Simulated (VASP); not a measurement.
# DyW2 in VASP: notebook

Aim: see how the results for DyW2 move with the level of theory and the settings. Levels: PBE, PBE+D3(BJ), LDA. Tasks: single point.

All numbers are computed with VASP 6.6.1; they aren't measurements. Logs are shortened: lines on timing, memory, paths and dates and some standing lists are left out, and cuts for length are marked.

## (1) The cell of the first run

The typed cell holds 3 atoms: a = 3.911 Å, b = 3.911 Å, c = 4.922 Å, α = 90.00°, β = 90.00°, γ = 120.00°.

## (2) Single point, PBE, collinear spin, ferromagnetic start

File INCAR:

```
  PREC = Accurate
  ENCUT = 520
  EDIFF = 1E-6
  ISMEAR = -1
  SIGMA = 0.1
  LREAL = False
  LASPH = True
  NELM = 150
  ALGO = Normal
  ISIF = 2
  LWAVE = False
  LCHARG = False
  ISPIN = 2
  MAGMOM = 4.7 0 0
  LORBIT = 11
  LMAXMIX = 6
  GGA = PE
  NBANDS = 35
```

File KPOINTS:

```
Automatic mesh
0
Gamma
  5 5 4
```

File POSCAR:

```
DyW2
1.0
    3.9105740500      0.0000000000      0.0000000000
   -1.9552870200      3.3866582800      0.0000000000
    0.0000000000      0.0000000000      4.9215676100
Dy W
1 2
Direct
    0.0000000000      0.0000000000      0.0000000000
    0.3333000000      0.6667000000      0.4060000000
    0.6667000000      0.3333000000      0.5940000000
```

Potentials or basis: VASP PAW PBE potentials, release 64 (Dy, W_sv).

The run is started by

```sh
$ cat potpaw_PBE.64/Dy/POTCAR potpaw_PBE.64/W_sv/POTCAR > POTCAR
$ mpirun -np 1 vasp_std > vasp.out
```

OUTCAR:

```text
PREC = Accurate
   ENCUT = 520
   EDIFF = 1E-6
   ISMEAR = -1
   LREAL = False
   LASPH = True
   NELM = 150
   ISIF = 2
   ISPIN = 2
   LORBIT = 11
   GGA = PE

 ion  position               nearest neighbor table
   1  0.000  0.000  0.000-   2 3.01   3 3.01   3 3.02   2 3.02   3 3.02   2 3.02
   2  0.333  0.667  0.406-   3 2.44   3 2.44   3 2.44   1 3.01   1 3.02   1 3.02
   3  0.667  0.333  0.594-   2 2.44   2 2.44   2 2.44   1 3.01   1 3.02   1 3.02

  LATTYP: Found a hexagonal cell.
 ALAT       =     3.9105740500
 C/A-ratio  =     1.2585281718

  Lattice vectors:

 A1 = (   3.9105740500,   0.0000000000,   0.0000000000)
 A2 = (  -1.9552870200,   3.3866582800,   0.0000000000)
 A3 = (   0.0000000000,   0.0000000000,   4.9215676100)

Analysis of symmetry for initial positions (statically):
=====================================================================
 Subroutine PRICEL returns:
 Original cell was already a primitive cell.

 Routine SETGRP: Setting up the symmetry group for a
 hexagonal supercell.

 Subroutine GETGRP returns: Found  4 space group operations
 (whereof  4 operations were pure point group operations)
 out of a pool of 24 trial point group operations.

The static configuration has the point symmetry C_2h.

Analysis of symmetry for dynamics (positions and initial velocities):
=====================================================================
 Subroutine PRICEL returns:
 Original cell was already a primitive cell.

 Routine SETGRP: Setting up the symmetry group for a
 hexagonal supercell.

 Subroutine GETGRP returns: Found  4 space group operations
 (whereof  4 operations were pure point group operations)
 out of a pool of 24 trial point group operations.

The dynamic configuration has the point symmetry C_2h.

Analysis of structural, dynamic, and magnetic symmetry:
=====================================================================
 Subroutine PRICEL returns:
 Original cell was already a primitive cell.

 Routine SETGRP: Setting up the symmetry group for a
 hexagonal supercell.

 Subroutine GETGRP returns: Found  4 space group operations
 (whereof  4 operations were pure point group operations)
 out of a pool of 24 trial point group operations.

The overall configuration has the point symmetry C_2h.

 Subroutine INISYM returns: Found  4 space group operations
 (whereof  4 operations are pure point group operations),
 and found     1 'primitive' translations

----------------------------------------------------------------------------------------

                                     Primitive cell

  volume of cell :      65.1801

  direct lattice vectors                    reciprocal lattice vectors
     3.910574050  0.000000000  0.000000000     0.255716932  0.147638161  0.000000000
    -1.955287020  3.386658280  0.000000000     0.000000000  0.295276322  0.000000000
     0.000000000  0.000000000  4.921567610     0.000000000  0.000000000  0.203187293

  length of vectors
     3.910574050  3.910575614  4.921567610     0.295276440  0.295276322  0.203187293

  position of ions in fractional coordinates (direct lattice)
     0.000000000  0.000000000  0.000000000
     0.333300000  0.666700000  0.406000000
     0.666700000  0.333300000  0.594000000

  ion indices of the primitive-cell ions
   primitive index   ion index
                 1           1
                 2           2
                 3           3

----------------------------------------------------------------------------------------

 KPOINTS: Automatic mesh

Automatic generation of k-mesh.
 Grid dimensions read from file:
 generate k-points for:    5    5    4

 Generating k-lattice:

  Cartesian coordinates                     Fractional coordinates (reciprocal lattice)
     0.051143386  0.029527632  0.000000000     0.200000000  0.000000000  0.000000000
     0.000000000  0.059055264  0.000000000     0.000000000  0.200000000  0.000000000
     0.000000000  0.000000000  0.050796823     0.000000000  0.000000000  0.250000000

  Length of vectors
     0.059055288  0.059055264  0.050796823

  Shift w.r.t. Gamma in fractional coordinates (k-lattice)
     0.000000000  0.000000000  0.000000000

 Subroutine IBZKPT returns following result:
 ===========================================

 Found     33 irreducible k-points:

 Following reciprocal coordinates:
            Coordinates               Weight
  0.000000  0.000000  0.000000      1.000000
  0.200000  0.000000  0.000000      4.000000
 -0.200000  0.200000  0.000000      2.000000
  0.400000  0.000000  0.000000      4.000000
 -0.400000  0.400000  0.000000      2.000000
  0.200000  0.200000  0.000000      2.000000
[... 16 lines left out ...]
  0.400000  0.400000  0.250000      4.000000
 -0.400000 -0.200000  0.250000      4.000000
 [... further k-points ...]
   k-points           NKPTS =     33   k-points in BZ     NKDIM =     33   number of bands    NBANDS=     35
   number of dos      NEDOS =    301   number of ions     NIONS =      3
   total plane-waves  NPLWV =  36000
   dimension x,y,z NGX =    30 NGY =   30 NGZ =   40
   dimension x,y,z NGXF=    60 NGYF=   60 NGZF=   80
   ions per type =               1   2
   NGX,Y,Z   is equivalent  to a cutoff of  12.75, 12.75, 13.51 a.u.
   NGXF,Y,Z  is equivalent  to a cutoff of  25.51, 25.51, 27.02 a.u.
 SYSTEM =  unknown system
   PREC   = accura    normal or accurate (medium, high low for compatibility)
   ISTART =      0    job   : 0-new  1-cont  2-samecut
   ICHARG =      2    charge: 1-file 2-atom 10-const
   ISPIN  =      2    spin polarized calculation?
   LNONCOLLINEAR =      F non collinear calculations
   LSORBIT =      F    spin-orbit coupling
   LASPH  =      T    aspherical Exc in radial PAW
   ENCUT  =  520.0 eV  38.22 Ry    6.18 a.u.   7.27  7.27  9.15*2*pi/ulx,y,z
   NELM   =    150;   NELMIN=  2; NELMDL= -5     # of ELM steps
   EDIFF  = 0.1E-05   stopping-criterion for ELM
   LREAL  =      F    real-space projection
   EDIFFG = 0.1E-04   stopping-criterion for IOM
   NSW    =      0    number of steps for IOM
   IBRION =     -1    ionic relax: 0-MD 1-quasi-New 2-CG
   NFREE  =      0    steps in history (QN), initial steepest desc. (CG)
   ISIF   =      2    stress and relaxation
   ISYM   =      2    0-nonsym 1-usesym 2-fastsym
   POTIM  = 0.5000    time-step for ionic-motion
[... 23 lines left out ...]
  energy-cutoff  :      520.00
  volume of cell :       65.18
 maximum number of plane-waves:      1789
 NGX is ok and might be reduce to    30
   NGX = 15   NGY = 15   NGZ = 19

 number of electron      47.9999991 magnetization       4.7433674

 Free energy of the ion-electron system (eV)
  ---------------------------------------------------
  ext. energy  EPLUGINS =         0.00000000
  ---------------------------------------------------
  free energy    TOTEN  =       -30.61946565 eV

  energy without entropy =      -30.41200927  energy(sigma->0) =      -30.51573746

 E-fermi :   6.2047     XC(G=0): -11.7285

 val. band max:        6.1895436497   @ k =   0.2000   0.0000   0.5000
 cond. band min:       6.2085131040   @ k =   0.2000   0.2000   0.5000
 fundamental gap:      0.0189694543
 Fermi energy:         6.2046852677

 spin component 1

 k-point     1 :       0.0000    0.0000    0.0000
  band No.  band energies     occupation
      1     -67.0791      1.00000
      2     -66.7335      1.00000
      3     -40.5698      1.00000
      4     -31.8749      1.00000
      5     -31.8738      1.00000
      6     -31.2906      1.00000
[... 27 lines left out ...]
     34      10.9595      0.00000
     35      12.2490      0.00000

 k-point     2 :       0.2000    0.0000    0.0000
  band No.  band energies     occupation
      1     -67.0504      1.00000
      2     -66.7628      1.00000
      3     -40.5663      1.00000
      4     -31.9257      1.00000
      5     -31.8991      1.00000
      6     -31.3863      1.00000
[... 27 lines left out ...]
     34      11.4798      0.00000
     35      11.9295      0.00000

 k-point     3 :      -0.2000    0.2000    0.0000
  band No.  band energies     occupation
      1     -67.0504      1.00000
      2     -66.7628      1.00000
      3     -40.5663      1.00000
      4     -31.9264      1.00000
      5     -31.8983      1.00000
      6     -31.3864      1.00000
[... 27 lines left out ...]
     34      11.4780      0.00000
     35      11.9317      0.00000
[... 723 lines left out ...]
 k-point    23 :       0.4000    0.4000    0.2500
  band No.  band energies     occupation
      1     -66.9430      1.00000
      2     -66.8715      1.00000
      3     -40.5588      1.00000
      4     -32.0719      1.00000
      5     -31.8146      1.00000
      6     -31.6330      1.00000
[... 27 lines left out ...]
     34      11.1024      0.00000
     35      11.5266      0.00000

 k-point    24 :      -0.4000   -0.2000    0.2500
  band No.  band energies     occupation
      1     -66.9427      1.00000
      2     -66.8718      1.00000
      3     -40.5588      1.00000
      4     -32.0717      1.00000
      5     -31.8151      1.00000
      6     -31.6327      1.00000
[... 27 lines left out ...]
     34      11.0982      0.00000
     35      11.5267      0.00000

 [... further k-points ...]

 spin component 2

 k-point     1 :       0.0000    0.0000    0.0000
  band No.  band energies     occupation
      1     -67.0807      1.00000
      2     -66.7352      1.00000
      3     -38.4785      1.00000
      4     -31.8751      1.00000
      5     -31.8737      1.00000
      6     -31.2979      1.00000
[... 27 lines left out ...]
     34      11.4300      0.00000
     35      12.4576      0.00000

 k-point     2 :       0.2000    0.0000    0.0000
  band No.  band energies     occupation
      1     -67.0520      1.00000
      2     -66.7645      1.00000
      3     -38.4741      1.00000
      4     -31.9257      1.00000
      5     -31.8999      1.00000
      6     -31.3930      1.00000
[... 27 lines left out ...]
     34      11.6885      0.00000
     35      12.3839      0.00000

 k-point     3 :      -0.2000    0.2000    0.0000
  band No.  band energies     occupation
      1     -67.0521      1.00000
      2     -66.7645      1.00000
      3     -38.4741      1.00000
      4     -31.9266      1.00000
      5     -31.8990      1.00000
      6     -31.3931      1.00000
[... 27 lines left out ...]
     34      11.6888      0.00000
     35      12.3819      0.00000
[... 723 lines left out ...]
 k-point    23 :       0.4000    0.4000    0.2500
  band No.  band energies     occupation
      1     -66.9447      1.00000
      2     -66.8731      1.00000
      3     -38.4647      1.00000
      4     -32.0715      1.00000
      5     -31.8175      1.00000
      6     -31.6375      1.00000
[... 27 lines left out ...]
     34      11.3456      0.00000
     35      11.9128      0.00000

 k-point    24 :      -0.4000   -0.2000    0.2500
  band No.  band energies     occupation
      1     -66.9444      1.00000
      2     -66.8734      1.00000
      3     -38.4647      1.00000
      4     -32.0713      1.00000
      5     -31.8180      1.00000
      6     -31.6373      1.00000
[... 27 lines left out ...]
     34      11.3454      0.00000
     35      11.9142      0.00000

 [... further k-points ...]

------------------------ aborting loop because EDIFF is reached ----------------------------------------

  FORCE on cell =-STRESS in cart. coord.  units (eV):
  Direction    XX          YY          ZZ          XY          YZ          ZX
  --------------------------------------------------------------------------------------
  -------------------------------------------------------------------------------------
  Total        5.1675184      5.2006372      1.2604477      0.0286770     -0.0013040      0.0028341
  in kB      127.0215087    127.8355950     30.9827574      0.7049017     -0.0320521      0.0696640
  external PRESSURE =      95.2799537 kB  Pullay stress =       0.0000000 kB

 VOLUME and BASIS-vectors are now :
 -----------------------------------------------------------------------------
  energy-cutoff  :      520.00
  volume of cell :       65.18
      direct lattice vectors                 reciprocal lattice vectors
     3.910574050  0.000000000  0.000000000     0.255716932  0.147638161  0.000000000
    -1.955287020  3.386658280  0.000000000     0.000000000  0.295276322  0.000000000
     0.000000000  0.000000000  4.921567610     0.000000000  0.000000000  0.203187293

 POSITION                                       TOTAL-FORCE (eV/Angst)
 -----------------------------------------------------------------------------------
      0.00000      0.00000      0.00000         0.000000      0.000000      0.000000
     -0.00020      2.25789      1.99816         0.004063     -0.002346     -0.866437
      1.95548      1.12877      2.92341        -0.004063      0.002346      0.866437
 -----------------------------------------------------------------------------------
    total drift:                                0.000000      0.000000      0.000000

  FREE ENERGIE OF THE ION-ELECTRON SYSTEM (eV)
  ---------------------------------------------------
  free  energy   TOTEN  =       -30.6194656496 eV

  energy  without entropy=      -30.4120092683  energy(sigma->0) =      -30.51573746

 total charge

# of ion       s       p       d       f       tot
--------------------------------------------------
    1        2.137   5.837   0.618   9.217  17.808
    2        2.517   6.160   3.663   0.000  12.340
    3        2.517   6.160   3.663   0.000  12.340
--------------------------------------------------
tot          7.171  18.158   7.943   9.217  42.489

 magnetization (x)

# of ion       s       p       d       f       tot
--------------------------------------------------
    1        0.009  -0.055   0.045   4.646   4.645
    2       -0.000   0.002  -0.005   0.000  -0.003
    3       -0.000   0.002  -0.005   0.000  -0.003
--------------------------------------------------
tot          0.008  -0.051   0.035   4.646   4.638
```

Run time: 18 min. Hardware: 1 thread of Intel Xeon Platinum 8259CL at 2.50GHz (Skylake/Cascade Lake), shared host; peak memory 0.31 GiB.

What came out:

| Property | Result |
| --- | --- |
| Free energy | -30.6195 eV |
| Pressure | 9.5 GPa |
| Largest force | 0.866 eV/Å |
| Net moment | 4.74 μB per cell |
| Site moments | Dy +4.64; W -0.00 μB |
| Valence electrons inside the program's atomic spheres | Dy 17.81; W 12.34 |

Forces on the atoms (eV/Å):
```
Dy   0.000  0.000  0.000
W    0.004 -0.002 -0.866
W   -0.004  0.002  0.866
```

Caveat: the k points lie up to 0.37 Å⁻¹ apart; the magnetic or orbital state may not be the lowest; spin-orbit coupling is left out, which moves the levels of the heavy elements; without U or exact exchange the f levels are misplaced, which can close gaps and shift moments and volumes.

## (3) Single point, PBE+D3(BJ), collinear spin, ferromagnetic start

File INCAR:

```
ALGO = Normal ; EDIFF = 1E-7
ENCUT = 520 ; GGA = PE
ISIF = 2 ; ISMEAR = -1
ISPIN = 2 ; ISYM = 0
IVDW = 12 ; LASPH = T
LCHARG = T ; LELF = T
LMAXMIX = 6 ; LORBIT = 11
LREAL = F ; LVHAR = T
LWAVE = F ; MAGMOM = 4.7 0 0
NBANDS = 35 ; NELM = 150
PREC = Accurate ; SIGMA = 0.1
```

File KPOINTS:

```
k-points
0
Gamma
  5 5 4
```

POSCAR is that of step 2.

Potentials or basis: VASP PAW PBE potentials, release 64 (Dy, W_sv).

The run is started by

```sh
$ cat potpaw_PBE.64/Dy/POTCAR potpaw_PBE.64/W_sv/POTCAR > POTCAR
$ mpirun -np 1 vasp_std > vasp.out
```

It took 23 min on 1 thread of Intel Xeon Platinum 8259CL at 2.50GHz (Skylake/Cascade Lake), shared host; peak memory 0.36 GiB.

It converged, with:

| Property | Result |
| --- | --- |
| Free energy | -32.2643 eV |
| Pressure | 5.6 GPa |
| Largest force | 0.849 eV/Å |
| Net moment | 4.73 μB per cell |
| Site moments | Dy +4.64; W -0.00 μB |
| Valence electrons inside the program's atomic spheres | Dy 17.81; W 12.34 |
| Dispersion energy per atom | -0.525 eV |

Forces on the atoms (eV/Å):
```
Dy   0.000  0.000  0.000
W    0.007 -0.003 -0.849
W   -0.007  0.003  0.849
```

Stress tensor (GPa, compression positive):
```
 8.87  0.01 -0.01
 0.01  8.88  0.00
-0.01  0.00 -0.90
```

Levels at points of the mesh, in eV from the Fermi level:
Spin up:
```tsv
k point	band 24	band 25	band 26	band 27	band 28	band 29
(0.00, 0.00, 0.00)	-2.15	-2.15	-1.44	1.07	1.07	2.75
(0.00, 0.00, 0.50)	-1.67	-1.67	-1.52	0.26	0.26	0.96
```
Spin down:
```csv
k point,band 20,band 21,band 22,band 23,band 24,band 25
"(0.00, 0.00, 0.00)",-0.22,-0.04,-0.04,0.65,0.65,0.68
"(0.00, 0.00, 0.50)",-0.49,-0.16,-0.16,0.43,0.45,0.45
```

Caveat: the k points lie up to 0.37 Å⁻¹ apart; the magnetic or orbital state may not be the lowest; spin-orbit coupling is left out, which moves the levels of the heavy elements; without U or exact exchange the f levels are misplaced, which can close gaps and shift moments and volumes; pairwise dispersion overbinds metals, which lowers pressure and volume. The state reached can hang on the start; a lower one may exist.

## (4) Single point, LDA, collinear spin, ferromagnetic start

File INCAR:

```
SYSTEM = DyW2
PREC = Accurate
ENCUT = 520
EDIFF = 1E-6
ISMEAR = -1
SIGMA = 0.1
LREAL = .FALSE.
LASPH = .TRUE.
NELM = 150
ALGO = Normal
ISIF = 2
LWAVE = .FALSE.
LCHARG = .TRUE.
ISPIN = 2
MAGMOM = 4.7 0 0
LORBIT = 11
LMAXMIX = 6
GGA = CA
LELF = .TRUE.
LVHAR = .TRUE.
NBANDS = 35
```

File KPOINTS:

```
regular mesh
0
G
  5 5 4
  0 0 0
```

POSCAR is that of step 3.

The run is started by

```sh
$ cat potpaw_PBE.64/Dy/POTCAR potpaw_PBE.64/W_sv/POTCAR > POTCAR
$ mpirun -np 1 vasp_std > vasp.out
```

Run time: 10 min. Hardware: 1 thread of Intel Xeon Platinum 8259CL at 2.50GHz (Skylake/Cascade Lake), shared host; peak memory 0.26 GiB.

The run converged. Its results:

| Property | Result |
| --- | --- |
| Free energy | -33.2769 eV |
| Pressure | 0.5 GPa |
| Largest force | 0.607 eV/Å |
| Net moment | 4.69 μB per cell |
| Site moments | Dy +4.62; W +0.00 μB |
| Valence electrons inside the program's atomic spheres | Dy 17.78; W 12.36 |

Forces on the atoms (eV/Å):
```
Dy   0.000  0.000  0.000
W    0.006 -0.004 -0.606
W   -0.006  0.004  0.606
```

Stress tensor (GPa, compression positive):
```
 3.44  0.01 -0.01
 0.01  3.46  0.01
-0.01  0.01 -5.27
```

Levels at points of the mesh, in eV from the Fermi level:
Spin up:
| k point | band 22 | band 23 | band 24 | band 25 | band 26 | band 27 | band 28 | band 29 | band 30 | band 31 |
| --- | --- | --- | --- | --- | --- | --- | --- | --- | --- | --- |
| (0.00, 0.00, 0.00) | -2.33 | -2.33 | -2.25 | -2.25 | -1.44 | 1.08 | 1.08 | 2.76 | 2.76 | 3.04 |
| (0.00, 0.00, 0.50) | -2.84 | -2.83 | -1.66 | -1.66 | -1.54 | 0.26 | 0.26 | 0.95 | 3.84 | 3.99 |
Spin down:
```
           k point  band 17  band 18  band 19  band 20  band 21  band 22  band 23  band 24  band 25  band 26
(0.00, 0.00, 0.00)    -2.28    -2.28    -1.58    -0.04    -0.03    -0.03     0.12     0.16     0.21     0.21
(0.00, 0.00, 0.50)    -1.80    -1.80    -1.50    -0.35     0.00     0.00     0.01     0.16     0.25     0.25
```

Caveat: the k points lie up to 0.37 Å⁻¹ apart; the magnetic or orbital state may not be the lowest; the PAW data sets were made with another functional, which shifts forces and pressure a little; spin-orbit coupling is left out, which moves the levels of the heavy elements; without U or exact exchange the f levels are misplaced, which can close gaps and shift moments and volumes. The state reached can hang on the start; a lower one may exist.

## (5) The runs side by side

```csv
level,gap on the mesh (eV),pressure (GPa),moment (μB),largest force (eV/Å)
PBE,none,9.5,4.74,0.87
PBE+D3(BJ),none,5.6,4.73,0.85
LDA,none,0.5,4.69,0.61
```

Alike in all rows: task single point; potentials or basis VASP PAW PBE potentials, release 64 (Dy, W_sv); spin collinear, ferromagnetic start; cell as given; k mesh 5 × 5 × 4; cutoff (eV) 520; smearing fermi-dirac 0.1 eV.

Caveats: all runs use coarse meshes; the magnetic or orbital state may not be the lowest; spin-orbit coupling is left out, which moves the levels of the heavy elements; without U or exact exchange the f levels are misplaced, which can close gaps and shift moments and volumes; pairwise dispersion overbinds metals, which lowers pressure and volume (some runs); the PAW data sets were made with another functional, which shifts forces and pressure a little (some runs).

Total energies depend on the potentials used, so only differences within one code and one set of settings carry meaning.
